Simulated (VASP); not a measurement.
# BeTe3 (Fm-3m) in VASP: further runs

Runs on BeTe3. Level: PBE. Tasks: relaxation of cell and atoms, single point.

Everything below comes from runs of VASP 6.6.1. Logs are shortened: lines on timing, memory, paths and dates and some standing lists are left out, and cuts for length are marked.

**1. The cell of the first run**

The structure is cubic, space group Fm-3m (No. 225). The conventional cell has a = 7.501 Å, b = 7.501 Å, c = 7.501 Å, α = 90.00°, β = 90.00°, γ = 90.00°. Be (site symmetry m-3m) has 14 Te at 3.25 to 3.75 Å within 4.3 Å. Within 4.3 Å of Te (site symmetry -43m) lie 4 Be at 3.25 Å and 10 Te at 3.25 to 3.75 Å. Within 4.3 Å of Te (site symmetry m-3m) lie 8 Te at 3.25 Å and 6 Be at 3.75 Å.

The cell was generated, and may not be a known phase.

**2. Relaxation of cell and atoms, PBE**

Contents of INCAR:

```
  PREC = Accurate
  ENCUT = 600
  EDIFF = 1E-7
  ISMEAR = 0
  SIGMA = 0.2
  LREAL = False
  LASPH = True
  NELM = 120
  ALGO = Normal
  ISIF = 3
  LWAVE = False
  LCHARG = False
  GGA = PE
  IBRION = 2
  NSW = 36
  EDIFFG = -0.08
  GGA_COMPAT = False
  NELMIN = 4
```

Contents of KPOINTS:

```
regular mesh
0
Gamma
  5 5 5
```

Contents of POSCAR:

```
BeTe3
1.0
    0.0000000000      3.7503585000      3.7503585000
    3.7503585000      0.0000000000      3.7503585000
    3.7503585000      3.7503585000      0.0000000000
Be Te
1 3
Direct
    0.0000000000      0.0000000000      0.0000000000
    0.2500000000      0.2500000000      0.2500000000
    0.7500000000      0.7500000000      0.7500000000
    0.5000000000      0.5000000000      0.5000000000
```

Potentials or basis: VASP PAW PBE potentials, release 64 (Be, Te).

The run is started by

```bash
$ cat potpaw_PBE.64/Be/POTCAR potpaw_PBE.64/Te/POTCAR > POTCAR
$ mpirun -np 1 vasp_std > vasp.out
```

OUTCAR:

```text
PREC = Accurate
   ENCUT = 600
   EDIFF = 1E-7
   ISMEAR = 0
   LREAL = False
   LASPH = True
   NELM = 120
   ISIF = 3
   GGA = PE
   IBRION = 2
   NSW = 36
   EDIFFG = -0.08
   NELMIN = 4

 ion  position               nearest neighbor table
   1  0.000  0.000  0.000-
   2  0.250  0.250  0.250-   4 3.25   4 3.25   4 3.25   4 3.25
   3  0.750  0.750  0.750-   4 3.25   4 3.25   4 3.25   4 3.25
   4  0.500  0.500  0.500-   2 3.25   2 3.25   2 3.25   2 3.25   3 3.25   3 3.25   3 3.25   3 3.25

  LATTYP: Found a face centered cubic cell.
 ALAT       =     7.5007170000

  Lattice vectors:

 A1 = (   0.0000000000,   3.7503585000,   3.7503585000)
 A2 = (   3.7503585000,   0.0000000000,   3.7503585000)
 A3 = (   3.7503585000,   3.7503585000,   0.0000000000)

Analysis of symmetry for initial positions (statically):
=====================================================================
 Subroutine PRICEL returns:
 Original cell was already a primitive cell.

 Routine SETGRP: Setting up the symmetry group for a
 face centered cubic supercell.

 Subroutine GETGRP returns: Found 48 space group operations
 (whereof 48 operations were pure point group operations)
 out of a pool of 48 trial point group operations.

The static configuration has the point symmetry O_h .

Analysis of symmetry for dynamics (positions and initial velocities):
=====================================================================
 Subroutine PRICEL returns:
 Original cell was already a primitive cell.

 Routine SETGRP: Setting up the symmetry group for a
 face centered cubic supercell.

 Subroutine GETGRP returns: Found 48 space group operations
 (whereof 48 operations were pure point group operations)
 out of a pool of 48 trial point group operations.

The dynamic configuration has the point symmetry O_h .

 Subroutine INISYM returns: Found 48 space group operations
 (whereof 48 operations are pure point group operations),
 and found     1 'primitive' translations

----------------------------------------------------------------------------------------

                                     Primitive cell

  volume of cell :     105.4990

[... 145 lines left out ...]
     3.750358500  0.000000000  3.750358500     0.133320588 -0.133320588  0.133320588
     3.750358500  3.750358500  0.000000000     0.133320588  0.133320588 -0.133320588

 POSITION                                       TOTAL-FORCE (eV/Angst)
 -----------------------------------------------------------------------------------
      0.00000      0.00000      0.00000         0.000000      0.000000      0.000000
      1.87518      1.87518      1.87518        -0.000000     -0.000000     -0.000000
      5.62554      5.62554      5.62554        -0.000000      0.000000     -0.000000
      3.75036      3.75036      3.75036         0.000000      0.000000      0.000000
 -----------------------------------------------------------------------------------
    total drift:                               -0.000000     -0.000000     -0.000000

  FREE ENERGIE OF THE ION-ELECTRON SYSTEM (eV)
  ---------------------------------------------------
  free  energy   TOTEN  =       -10.3998437313 eV

  energy  without entropy=      -10.3513079615  energy(sigma->0) =      -10.37557585

--------------------------------------- Ionic step        2  -------------------------------------------

 number of electron      20.0000000 magnetization

 Free energy of the ion-electron system (eV)
  ---------------------------------------------------
  ext. energy  EPLUGINS =         0.00000000
  ---------------------------------------------------
  free energy    TOTEN  =       -10.45588195 eV

  energy without entropy =      -10.39882948  energy(sigma->0) =      -10.42735571

 E-fermi :   7.4983     XC(G=0):  -9.9412

 val. band max:        7.4149715081   @ k =   0.4000   0.2000   0.0000
 cond. band min:       7.5324306520   @ k =   0.4000   0.4000   0.0000
 fundamental gap:      0.1174591439
 Fermi energy:         7.4982997353

 k-point     1 :       0.0000    0.0000    0.0000
  band No.  band energies     occupation
      1      -6.5727      2.00000
      2      -2.4656      2.00000
      3      -1.4381      2.00000
      4       3.9495      2.00000
      5       3.9495      2.00000
      6       3.9495      2.00000
      7       3.9943      2.00000
      8       3.9943      2.00000
      9       3.9943      2.00000
     10       6.5673      2.00000
     11       6.5673      2.00000
     12       6.5673      2.00000
     13       7.1430      1.98800
     14      10.8629      0.00000
[... 139 lines left out ...]
      1      -4.9144      2.00000
      2      -3.7178      2.00000
      3      -3.6188      2.00000
      4       1.2445      2.00000
      5       2.8950      2.00000
      6       3.6133      2.00000
      7       4.4250      2.00000
      8       6.5171      2.00000
      9       6.8271      2.00000
     10       7.3263      1.77623
     11       7.9133      0.00334
     12       9.0269      0.00000
     13       9.6533      0.00000
     14      11.2267      0.00000

------------------------ aborting loop because EDIFF is reached ----------------------------------------

  FORCE on cell =-STRESS in cart. coord.  units (eV):
  Direction    XX          YY          ZZ          XY          YZ          ZX
  --------------------------------------------------------------------------------------
  -------------------------------------------------------------------------------------
  Total        0.3072784      0.3072784      0.3072784      0.0000000      0.0000000      0.0000000
  in kB        4.9979500      4.9979500      4.9979500      0.0000000      0.0000000      0.0000000
  external PRESSURE =       4.9979500 kB  Pullay stress =       0.0000000 kB

 VOLUME and BASIS-vectors are now :
 -----------------------------------------------------------------------------
  energy-cutoff  :      600.00
  volume of cell :       98.50
      direct lattice vectors                 reciprocal lattice vectors
    -0.000000000  3.665559089  3.665559089    -0.136404840  0.136404840  0.136404840
     3.665559089 -0.000000000  3.665559089     0.136404840 -0.136404840  0.136404840
     3.665559089  3.665559089  0.000000000     0.136404840  0.136404840 -0.136404840

 POSITION                                       TOTAL-FORCE (eV/Angst)
 -----------------------------------------------------------------------------------
      0.00000      0.00000      0.00000         0.000000     -0.000000      0.000000
      1.83278      1.83278      1.83278         0.000000      0.000000     -0.000000
      5.49834      5.49834      5.49834        -0.000000     -0.000000      0.000000
      3.66556      3.66556      3.66556         0.000000     -0.000000     -0.000000
 -----------------------------------------------------------------------------------
    total drift:                               -0.000000     -0.000000     -0.000000

  FREE ENERGIE OF THE ION-ELECTRON SYSTEM (eV)
  ---------------------------------------------------
  free  energy   TOTEN  =       -10.4558819465 eV

  energy  without entropy=      -10.3988294833  energy(sigma->0) =      -10.42735571

 reached required accuracy - stopping structural energy minimisation
```

OSZICAR:

```text
N       E                     dE             d eps       ncg     rms          rms(c)
DAV:   1     0.892566912441E+02    0.89257E+02   -0.84217E+03   280   0.131E+03
DAV:   2    -0.292132253349E+01   -0.92178E+02   -0.89907E+02   362   0.170E+02
DAV:   3    -0.102601047178E+02   -0.73388E+01   -0.71510E+01   346   0.554E+01
[... 19 lines left out ...]
DAV:   7    -0.104558812826E+02    0.25293E-05   -0.19186E-05   298   0.310E-02    0.141E-02
DAV:   8    -0.104558812389E+02    0.43666E-07   -0.13149E-06   358   0.659E-03    0.159E-02
DAV:   9    -0.104558815255E+02   -0.28657E-06   -0.10269E-07   164   0.212E-03    0.116E-02
DAV:  10    -0.104558819126E+02   -0.38716E-06   -0.20300E-08   164   0.122E-03    0.219E-03
DAV:  11    -0.104558819465E+02   -0.33878E-07   -0.66152E-09   158   0.617E-04
   2 F= -.10455882E+02 E0= -.10427356E+02  d E =-.560382E-01
```

Wall time 55 s (1 thread of Intel Xeon 8481C, shared host); peak memory 0.27 GiB.

Results:

- Free energy: -10.4559 eV
- Relaxed volume: 24.63 Å³/atom
- Relaxed cell: a = 5.184 Å, b = 5.184 Å, c = 5.184 Å, α = 60.00°, β = 60.00°, γ = 60.00°
- Space group after relaxing (to 0.1 Å): Fm-3m (No. 225)
- Energy gained by relaxing: 14.0 meV/atom
- Ionic steps: 2
- Pressure after relaxing: 0.5 GPa
- Band gap on the k mesh: zero (bands 10 and 11 overlap by 1.41 eV)

Step by step:
```tsv
step	energy change (eV)	largest force (eV/Å)	pressure (GPa)	volume (Å³)
1	0.0000	0.0000	-2.85	105.50
2	-0.0560	0.0000	0.50	98.50
```

Final structure:
```
CELL_PARAMETERS angstrom
0.00000 3.66556 3.66556
3.66556 0.00000 3.66556
3.66556 3.66556 0.00000
ATOMIC_POSITIONS crystal
Be 0.00000 0.00000 0.00000
Te 0.25000 0.25000 0.25000
Te 0.75000 0.75000 0.75000
Te 0.50000 0.50000 0.50000
```

Levels at points of the mesh, in eV from the Fermi level:
```
           k point  band 8  band 9  band 10  band 11  band 12  band 13
(0.00, 0.00, 0.00)   -3.50   -3.50    -0.93    -0.93    -0.93    -0.36
```

Caveat: spin-orbit coupling is left out, which moves the levels of the heavy elements.

**3. Single point, PBE**

This run uses another cell than the first one, of 24.81 Å³/atom.

Contents of INCAR:

```
ALGO = Normal ; EDIFF = 1E-6
ENCUT = 600 ; GGA = PE
GGA_COMPAT = False ; ISIF = 2
ISMEAR = 0 ; LASPH = True
LCHARG = False ; LREAL = False
LWAVE = False ; NBANDS = 18
NELM = 120 ; PREC = Accurate
SIGMA = 0.2
```

Contents of KPOINTS:

```
k-points
0
Gamma
  4 4 4
```

Contents of POSCAR:

```
BeTe3
1.0
    0.0000000000      3.6745203860      3.6745203860
    3.6745203860      0.0000000000      3.6745203860
    3.6745203860      3.6745203860      0.0000000000
Be Te
1 3
Direct
    0.5000000000      0.5000000000      0.5000000000
    0.0000000000      0.0000000000      0.0000000000
    0.2500000000      0.2500000000      0.2500000000
    0.7500000000      0.7500000000      0.7500000000
```

Potentials or basis: VASP PAW PBE potentials, release 64 (Be, Te).

The run is started by

```bash
$ cat potpaw_PBE.64/Be/POTCAR potpaw_PBE.64/Te/POTCAR > POTCAR
$ mpirun -np 1 vasp_std > vasp.out
```

OUTCAR:

```text
EDIFF = 1E-6
   ENCUT = 600
   GGA = PE
   ISIF = 2
   ISMEAR = 0
   LASPH = True
   LREAL = False
   NELM = 120
   PREC = Accurate

 ion  position               nearest neighbor table
   1  0.500  0.500  0.500-
   2  0.000  0.000  0.000-   4 3.18   4 3.18   4 3.18   3 3.18   3 3.18   3 3.18   4 3.18   3 3.18

   3  0.250  0.250  0.250-   2 3.18   2 3.18   2 3.18   2 3.18   4 3.67   4 3.67   4 3.67   4 3.67
                             4 3.67   4 3.67
   4  0.750  0.750  0.750-   2 3.18   2 3.18   2 3.18   2 3.18   3 3.67   3 3.67   3 3.67   3 3.67
                             3 3.67   3 3.67

  LATTYP: Found a face centered cubic cell.
 ALAT       =     7.3490407720

  Lattice vectors:

 A1 = (   0.0000000000,   3.6745203860,   3.6745203860)
 A2 = (   3.6745203860,   0.0000000000,   3.6745203860)
 A3 = (   3.6745203860,   3.6745203860,   0.0000000000)

Analysis of symmetry for initial positions (statically):
=====================================================================
 Subroutine PRICEL returns:
 Original cell was already a primitive cell.

[... 156 lines left out ...]

 E-fermi :   7.3810     XC(G=0):  -9.9168

 val. band max:        7.3469368395   @ k =   0.5000   0.0000   0.0000
 cond. band min:       7.4010268122   @ k =   0.5000   0.2500   0.0000
 fundamental gap:      0.0540899727
 Fermi energy:         7.3810461564

 k-point     1 :       0.0000    0.0000    0.0000
  band No.  band energies     occupation
      1      -6.6160      2.00000
      2      -2.6007      2.00000
      3      -1.5384      2.00000
      4       3.8965      2.00000
      5       3.8965      2.00000
      6       3.8965      2.00000
[... 145 lines left out ...]
      5       3.3524      2.00000
      6       3.3524      2.00000
[... 10 lines left out ...]
     17      14.9753      0.00000
     18      14.9753      0.00000

------------------------ aborting loop because EDIFF is reached ----------------------------------------

  FORCE on cell =-STRESS in cart. coord.  units (eV):
  Direction    XX          YY          ZZ          XY          YZ          ZX
  --------------------------------------------------------------------------------------
  -------------------------------------------------------------------------------------
  Total       -0.3146613     -0.3146613     -0.3146613      0.0000000     -0.0000000     -0.0000000
  in kB       -5.0806807     -5.0806807     -5.0806807      0.0000000     -0.0000000     -0.0000000
  external PRESSURE =      -5.0806807 kB  Pullay stress =       0.0000000 kB

 VOLUME and BASIS-vectors are now :
 -----------------------------------------------------------------------------
  energy-cutoff  :      600.00
  volume of cell :       99.23
      direct lattice vectors                 reciprocal lattice vectors
     0.000000000  3.674520386  3.674520386    -0.136072180  0.136072180  0.136072180
     3.674520386  0.000000000  3.674520386     0.136072180 -0.136072180  0.136072180
     3.674520386  3.674520386  0.000000000     0.136072180  0.136072180 -0.136072180

 POSITION                                       TOTAL-FORCE (eV/Angst)
 -----------------------------------------------------------------------------------
      3.67452      3.67452      3.67452        -0.000000     -0.000000     -0.000000
      0.00000      0.00000      0.00000        -0.000000     -0.000000     -0.000000
      1.83726      1.83726      1.83726        -0.000000     -0.000000     -0.000000
      5.51178      5.51178      5.51178         0.000000      0.000000      0.000000
 -----------------------------------------------------------------------------------
    total drift:                               -0.000000     -0.000000     -0.000000

  FREE ENERGIE OF THE ION-ELECTRON SYSTEM (eV)
  ---------------------------------------------------
  free  energy   TOTEN  =       -10.4195765202 eV

  energy  without entropy=      -10.3400766329  energy(sigma->0) =      -10.37982658
```

OSZICAR:

```text
N       E                     dE             d eps       ncg     rms          rms(c)
DAV:   1     0.697556375159E+02    0.69756E+02   -0.77773E+03   288   0.996E+02
DAV:   2    -0.538201534628E+01   -0.75138E+02   -0.72162E+02   396   0.145E+02
DAV:   3    -0.103542191935E+02   -0.49722E+01   -0.49108E+01   356   0.373E+01
DAV:   4    -0.104308940912E+02   -0.76675E-01   -0.76621E-01   318   0.570E+00
DAV:   5    -0.104325055880E+02   -0.16115E-02   -0.16114E-02   330   0.907E-01    0.130E+01
DAV:   6    -0.104174754915E+02    0.15030E-01   -0.44294E-02   322   0.986E-01    0.814E+00
DAV:   7    -0.104196543100E+02   -0.21788E-02   -0.29647E-02   306   0.920E-01    0.767E-01
DAV:   8    -0.104196142353E+02    0.40075E-04   -0.83975E-04   356   0.165E-01    0.441E-01
DAV:   9    -0.104195934138E+02    0.20822E-04   -0.24580E-04   318   0.718E-02    0.171E-01
DAV:  10    -0.104195773096E+02    0.16104E-04   -0.33115E-05   350   0.276E-02    0.278E-02
DAV:  11    -0.104195765202E+02    0.78931E-06   -0.14294E-06   272   0.719E-03
   1 F= -.10419577E+02 E0= -.10379827E+02  d E =-.794999E-01
```

stdout:

```text
POSCAR found type information on POSCAR BeTe
 POSCAR found :  2 types and       4 ions
 scaLAPACK will be used
 LDA part: xc-table for (Slater+PW92), standard interpolation
 POSCAR, INCAR and KPOINTS ok, starting setup
 FFT: planning ... GRIDC
 FFT: planning ... GRID_SOFT
 FFT: planning ... GRID
 WAVECAR not read
 entering main loop
```

Run time: 16 s. Hardware: 1 thread of Intel Xeon 8481C, shared host; peak memory 0.25 GiB.

Results:

```
Free energy            : -10.4196 eV
Pressure               : -0.5 GPa
Band gap on the k mesh : zero (bands 10 and 11 overlap by 1.53 eV)
```

Caveat: the k points lie up to 0.37 Å⁻¹ apart, too coarse for converged energies and pressures of a metal; spin-orbit coupling is left out, which moves the levels of the heavy elements.

The gap in the log of VASP goes by the Fermi energy; the results here count the filled bands.